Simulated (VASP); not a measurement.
# Ti8HC8 (a cell with a defect) in VASP: single point with PBE

Aim: the single point of Ti8HC8 (a cell with a defect) with PBE.

All numbers are computed with VASP 6.6.1; they aren't measurements. Logs are shortened: lines on timing, memory, paths and dates and some standing lists are left out, and cuts for length are marked.

### 1 The cell of the first run

The cell holds a defect, 17 atoms: a = 6.127 Å, b = 6.127 Å, c = 6.127 Å, α = 60.00°, β = 60.00°, γ = 60.00°.

### 2 Single point, PBE

Contents of INCAR:

```
SYSTEM = Ti8HC8
PREC = Accurate
ENCUT = 520
EDIFF = 1E-6
ISMEAR = 0
SIGMA = 0.1
LREAL = Auto
LASPH = .True.
NELM = 80
ALGO = Normal
ISIF = 2
LWAVE = .False.
LCHARG = .False.
GGA = PE
NBANDS = 78
```

Contents of KPOINTS:

```
Automatic mesh
0
Gamma
  5 5 5
  0 0 0
```

Contents of POSCAR:

```
Ti8HC8
1.0
    0.0000000000      4.3327798708     -4.3327798708
   -4.3327798708      0.0000000000     -4.3327798708
   -4.3327798708      4.3327798708      0.0000000000
Ti C H
8 8 1
Direct
    0.0017597248      0.4988239801     -0.0003963968
    0.4998124910      0.4988269805     -0.0003929348
    0.0020085258      0.0011065644     -0.0051314631
    0.4998741142      0.0005154889     -0.0002676111
    0.0021343111      0.4937085575      0.5020145414
    0.4998663825      0.4989443416      0.5013187987
    0.0021375422      0.0013128985      0.5020890894
    0.4944663851      0.0013079363      0.5020843580
    0.7491487213      0.7481763664      0.2490580025
    0.2536099301      0.7481794821      0.2490606567
    0.7491011768      0.2527120077      0.2490882372
    0.2500386662      0.2490981615      0.2508261514
    0.7491910729      0.7482967279      0.7533235238
    0.2500026616      0.7500312956      0.7499648256
    0.7508290513      0.2491335891      0.7500385657
    0.2499973533      0.2491304733      0.7500349884
   -0.1253522026      0.8742630858      0.3764254240
```

Potentials or basis: VASP PAW PBE potentials, release 64 (Ti_sv, C, H).

Command:

```
$ cat potpaw_PBE.64/Ti_sv/POTCAR potpaw_PBE.64/C/POTCAR potpaw_PBE.64/H/POTCAR > POTCAR
$ mpirun -np 1 vasp_std > vasp.out
```

OUTCAR:

```text
SYSTEM = Ti8HC8
   PREC = Accurate
   ENCUT = 520
   EDIFF = 1E-6
   ISMEAR = 0
   LREAL = Auto
   LASPH = .True.
   NELM = 80
   ISIF = 2
   GGA = PE

 ion  position               nearest neighbor table
   1  0.002  0.499  1.000-  11 2.16   9 2.16  13 2.16  16 2.16  14 2.16  12 2.16
   2  0.500  0.499  1.000-  11 2.16  10 2.16  13 2.16  15 2.16  14 2.16  12 2.16
   3  0.002  0.001  0.995-  14 2.15  15 2.15  16 2.15   9 2.19  10 2.19  11 2.19
   4  0.500  0.001  1.000-  10 2.16   9 2.16  13 2.16  15 2.16  16 2.16  12 2.17
   5  0.002  0.494  0.502-  17 1.90  12 2.15  15 2.15  16 2.15  13 2.19   9 2.19  10 2.19
   6  0.500  0.499  0.501-  11 2.16   9 2.16  10 2.16  15 2.17  16 2.17  14 2.17
   7  0.002  0.001  0.502-  17 1.90  12 2.15  14 2.15  15 2.15  13 2.19  11 2.19  10 2.19
   8  0.494  0.001  0.502-  17 1.90  12 2.15  14 2.15  16 2.15  13 2.19  11 2.19   9 2.19
   9  0.749  0.748  0.249-   6 2.16   4 2.16   1 2.16   3 2.19   5 2.19   8 2.19
  10  0.254  0.748  0.249-   6 2.16   4 2.16   2 2.16   3 2.19   5 2.19   7 2.19
  11  0.749  0.253  0.249-   6 2.16   2 2.16   1 2.16   3 2.19   7 2.19   8 2.19
  12  0.250  0.249  0.251-   8 2.15   7 2.15   5 2.15   1 2.16   2 2.16   4 2.17
  13  0.749  0.748  0.753-   4 2.16   2 2.16   1 2.16   5 2.19   7 2.19   8 2.19
  14  0.250  0.750  0.750-   8 2.15   7 2.15   3 2.15   1 2.16   2 2.16   6 2.17
  15  0.751  0.249  0.750-   7 2.15   5 2.15   3 2.15   2 2.16   4 2.16   6 2.17
  16  0.250  0.249  0.750-   8 2.15   5 2.15   3 2.15   1 2.16   4 2.16   6 2.17
  17  0.875  0.874  0.376-   8 1.90   7 1.90   5 1.90

  LATTYP: Found a face centered cubic cell.
 ALAT       =     8.6655597416

  Lattice vectors:

 A1 = (   0.0000000000,   4.3327798708,  -4.3327798708)
 A2 = (  -4.3327798708,   0.0000000000,  -4.3327798708)
 A3 = (  -4.3327798708,   4.3327798708,   0.0000000000)

Analysis of symmetry for initial positions (statically):
=====================================================================
 Subroutine PRICEL returns:
 Original cell was already a primitive cell.

 Routine SETGRP: Setting up the symmetry group for a
 face centered cubic supercell.

 Subroutine GETGRP returns: Found  1 space group operations
 (whereof  1 operations were pure point group operations)
 out of a pool of 48 trial point group operations.

The static configuration has the point symmetry C_1 .

Analysis of symmetry for dynamics (positions and initial velocities):
=====================================================================
 Subroutine PRICEL returns:
 Original cell was already a primitive cell.

 Routine SETGRP: Setting up the symmetry group for a
 face centered cubic supercell.

 Subroutine GETGRP returns: Found  1 space group operations
 (whereof  1 operations were pure point group operations)
 out of a pool of 48 trial point group operations.

The dynamic configuration has the point symmetry C_1 .

 Subroutine INISYM returns: Found  1 space group operations
 (whereof  1 operations are pure point group operations),
 and found     1 'primitive' translations

----------------------------------------------------------------------------------------

                                     Primitive cell

  volume of cell :     162.6784

  direct lattice vectors                    reciprocal lattice vectors
     0.000000000  4.332779871 -4.332779871     0.115399354  0.115399354 -0.115399354
    -4.332779871  0.000000000 -4.332779871    -0.115399354 -0.115399354 -0.115399354
    -4.332779871  4.332779871  0.000000000    -0.115399354  0.115399354  0.115399354

  length of vectors
     6.127476056  6.127476056  6.127476056     0.199877545  0.199877545  0.199877545

  position of ions in fractional coordinates (direct lattice)
     0.001759725  0.498823980  0.999603603
     0.499812491  0.498826980  0.999607065
     0.002008526  0.001106564  0.994868537
     0.499874114  0.000515489  0.999732389
     0.002134311  0.493708557  0.502014541
     0.499866383  0.498944342  0.501318799
[... 9 lines left out ...]
     0.249997353  0.249130473  0.750034988
     0.874647797  0.874263086  0.376425424

  ion indices of the primitive-cell ions
   primitive index   ion index
                 1           1
                 2           2
                 3           3
                 4           4
                 5           5
                 6           6
[... 9 lines left out ...]
                16          16
                17          17

----------------------------------------------------------------------------------------

 KPOINTS: Automatic mesh

Automatic generation of k-mesh.
 Grid dimensions read from file:
 generate k-points for:    5    5    5

 Generating k-lattice:

  Cartesian coordinates                     Fractional coordinates (reciprocal lattice)
     0.023079871  0.023079871 -0.023079871     0.200000000  0.000000000  0.000000000
    -0.023079871 -0.023079871 -0.023079871     0.000000000  0.200000000  0.000000000
    -0.023079871  0.023079871  0.023079871     0.000000000  0.000000000  0.200000000

  Length of vectors
     0.039975509  0.039975509  0.039975509

  Shift w.r.t. Gamma in fractional coordinates (k-lattice)
     0.000000000  0.000000000  0.000000000

 Subroutine IBZKPT returns following result:
 ===========================================

 Found     63 irreducible k-points:

 Following reciprocal coordinates:
            Coordinates               Weight
  0.000000  0.000000  0.000000      1.000000
  0.200000  0.000000  0.000000      2.000000
  0.000000  0.200000  0.000000      2.000000
  0.000000  0.000000  0.200000      2.000000
  0.200000  0.200000  0.200000      2.000000
  0.400000  0.000000  0.000000      2.000000
[... 16 lines left out ...]
  0.200000  0.400000  0.400000      2.000000
  0.400000  0.000000  0.200000      2.000000
 [... further k-points ...]
   k-points           NKPTS =     63   k-points in BZ     NKDIM =     63   number of bands    NBANDS=     78
   number of dos      NEDOS =    301   number of ions     NIONS =     17
   total plane-waves  NPLWV = 110592
   dimension x,y,z NGX =    48 NGY =   48 NGZ =   48
   dimension x,y,z NGXF=    96 NGYF=   96 NGZF=   96
   ions per type =               8   8   1
   NGX,Y,Z   is equivalent  to a cutoff of  13.02, 13.02, 13.02 a.u.
   NGXF,Y,Z  is equivalent  to a cutoff of  26.05, 26.05, 26.05 a.u.
 SYSTEM =  Ti8HC8
   PREC   = accura    normal or accurate (medium, high low for compatibility)
   ISTART =      0    job   : 0-new  1-cont  2-samecut
   ICHARG =      2    charge: 1-file 2-atom 10-const
   ISPIN  =      1    spin polarized calculation?
   LNONCOLLINEAR =      F non collinear calculations
   LSORBIT =      F    spin-orbit coupling
   LASPH  =      T    aspherical Exc in radial PAW
   ENCUT  =  520.0 eV  38.22 Ry    6.18 a.u.  11.39 11.39 11.39*2*pi/ulx,y,z
   NELM   =     80;   NELMIN=  2; NELMDL= -5     # of ELM steps
   EDIFF  = 0.1E-05   stopping-criterion for ELM
   LREAL  =      T    real-space projection
   EDIFFG = 0.1E-04   stopping-criterion for IOM
   NSW    =      0    number of steps for IOM
   IBRION =     -1    ionic relax: 0-MD 1-quasi-New 2-CG
   NFREE  =      0    steps in history (QN), initial steepest desc. (CG)
   ISIF   =      2    stress and relaxation
   ISYM   =      2    0-nonsym 1-usesym 2-fastsym
   POTIM  = 0.5000    time-step for ionic-motion
   TEBEG  =    0.0;   TEEND  =   0.0 temperature during run
   PSTRESS=    0.0 pullay stress
   NELECT =     129.0000    total number of electrons
   NUPDOWN=      -1.0000    fix difference up-down
   EMIN   =  10.00;   EMAX   =-10.00  energy-range for DOS
   EFERMI =   0.00;   METHOD = LEGACY
   ISMEAR =     0;   SIGMA  =   0.10  broadening in eV -4-tet -1-fermi 0-gaus
   EFERMI_NEDOS =   21; number of points for ismear=-14 and -15
   IALGO  =     38    algorithm
   IMIX   =      4    mixing-type and parameters
     AMIX     =   0.40;   BMIX     =  1.00
     AMIX_MAG =   1.60;   BMIX_MAG =  1.00
  volume/ion in A,a.u.               =       9.57        64.58
  Fermi-wavevector in a.u.,A,eV,Ry     =   1.515287  2.863476 31.240248  2.296093
  Thomas-Fermi vector in A             =   2.624831
   LORBIT       =      0    0 simple, 1 ext, 2 COOP (PROOUT), +10 PAW based schemes
   GGA     = PE    functional components
   LHFCALC =     F    Hartree Fock is set to
   AEXX    =    0.0000 exact exchange contribution
   IVDW    =     0    specifies the selected vdW correction
   LEPSILON=     F    determine dielectric tensor
   LRPA    =     F    only Hartree local field effects (RPA)
 non-spin polarized calculation
 Gauss-broadening in eV      SIGMA  =   0.10
  energy-cutoff  :      520.00
  volume of cell :      162.68
 maximum number of plane-waves:      4408
 NGX is ok and might be reduce to    48

 number of electron     128.9999999 magnetization

 Free energy of the ion-electron system (eV)
  ---------------------------------------------------
  ext. energy  EPLUGINS =         0.00000000
  ---------------------------------------------------
  free energy    TOTEN  =      -151.60728965 eV

  energy without entropy =     -151.58813055  energy(sigma->0) =     -151.59771010

 E-fermi :   9.7355     XC(G=0): -12.7594

 val. band max:        9.7225920883   @ k =   0.0000  -0.4000   0.4000
 cond. band min:       9.7669882503   @ k =   0.2000   0.2000   0.2000
 fundamental gap:      0.0443961621
 Fermi energy:         9.7354905182

 k-point     1 :       0.0000    0.0000    0.0000
  band No.  band energies     occupation
      1     -47.0609      2.00000
      2     -46.9920      2.00000
      3     -46.9917      2.00000
      4     -46.9915      2.00000
      5     -46.9783      2.00000
      6     -46.9481      2.00000
[... 68 lines left out ...]
     75      12.2226      0.00000
     76      12.3632      0.00000

 k-point     2 :       0.2000    0.0000    0.0000
  band No.  band energies     occupation
      1     -47.0544      2.00000
      2     -46.9966      2.00000
      3     -46.9909      2.00000
      4     -46.9905      2.00000
      5     -46.9773      2.00000
      6     -46.9508      2.00000
[... 1730 lines left out ...]
 k-point    24 :       0.4000    0.0000    0.2000
  band No.  band energies     occupation
      1     -47.0392      2.00000
      2     -47.0039      2.00000
      3     -46.9922      2.00000
      4     -46.9906      2.00000
      5     -46.9742      2.00000
      6     -46.9607      2.00000
[... 68 lines left out ...]
     75      12.2486      0.00000
     76      12.3288      0.00000

 [... further k-points ...]

 [bands above 76 left out]

------------------------ aborting loop because EDIFF is reached ----------------------------------------

  FORCE on cell =-STRESS in cart. coord.  units (eV):
  Direction    XX          YY          ZZ          XY          YZ          ZX
  --------------------------------------------------------------------------------------
  -------------------------------------------------------------------------------------
  Total        2.7642612      2.7743689      2.7759387      0.0305906     -0.0364649      0.0296181
  in kB       27.2244919     27.3240402     27.3395012      0.3012788     -0.3591330      0.2917012
  external PRESSURE =      27.2960111 kB  Pullay stress =       0.0000000 kB

 VOLUME and BASIS-vectors are now :
 -----------------------------------------------------------------------------
  energy-cutoff  :      520.00
  volume of cell :      162.68
      direct lattice vectors                 reciprocal lattice vectors
     0.000000000  4.332779871 -4.332779871     0.115399354  0.115399354 -0.115399354
    -4.332779871  0.000000000 -4.332779871    -0.115399354 -0.115399354 -0.115399354
    -4.332779871  4.332779871  0.000000000    -0.115399354  0.115399354  0.115399354

 POSITION                                       TOTAL-FORCE (eV/Angst)
 -----------------------------------------------------------------------------------
     -6.49236      4.33869     -2.16892        -0.015879     -0.009410      0.011282
     -6.49238      6.49665     -4.32689        -0.015321      0.010795     -0.010268
     -4.31534      4.31925     -0.01350         0.019241     -0.026455     -0.027136
     -4.33385      6.49746     -2.16808         0.002717      0.000363      0.000406
     -4.31425      2.18437     -2.14838         0.021756      0.021651      0.020931
     -4.33392      4.33792     -4.32763         0.001290      0.000738      0.000802
[... 9 lines left out ...]
     -4.32916      4.33292     -2.16261         0.007280     -0.000199      0.001798
     -5.41896      5.42062     -7.57765         0.005211     -0.002348     -0.002652
 -----------------------------------------------------------------------------------
    total drift:                               -0.004525     -0.003059     -0.004543

  FREE ENERGIE OF THE ION-ELECTRON SYSTEM (eV)
  ---------------------------------------------------
  free  energy   TOTEN  =      -151.6072896541 eV

  energy  without entropy=     -151.5881305477  energy(sigma->0) =     -151.59771010
```

Run time: 42 min. Hardware: 1 thread of Intel Xeon 8259CL, shared host; peak memory 0.64 GiB.

Results:

| Item | Value |
| --- | --- |
| Free energy | -151.6073 eV |
| Pressure | 2.7 GPa |
| Largest force | 0.043 eV/Å |
| Band gap on the k mesh | zero (an odd number of electrons rules out a gap without spin polarisation) |

Forces in eV/Å, atoms in the order of the input:
```
Ti  -0.016 -0.009  0.011
Ti  -0.015  0.011 -0.010
Ti   0.019 -0.026 -0.027
Ti   0.003  0.000  0.000
Ti   0.022  0.022  0.021
Ti   0.001  0.001  0.001
Ti  -0.021  0.019 -0.023
Ti  -0.022 -0.023  0.020
C   -0.003  0.001 -0.001
C   -0.003 -0.001  0.001
C    0.007  0.001  0.002
C    0.003  0.000  0.000
C    0.001  0.003  0.003
C    0.005  0.003  0.003
C    0.008  0.002  0.000
C    0.007  0.000  0.002
H    0.005 -0.002 -0.003
```

Levels at points of the mesh, in eV from the Fermi level:
```
           k point  band 60  band 61  band 62  band 63  band 64  band 65  band 66  band 67  band 68  band 69
(0.00, 0.00, 0.00)    -0.42    -0.41    -0.26    -0.26    -0.26     0.41     0.41     0.41     1.40     1.40
```

Caveat: an odd number of electrons without spin polarisation forces a metal; a magnetic or distorted state may lie lower.

The gap in the log of VASP goes by the Fermi energy; the results here count the filled bands.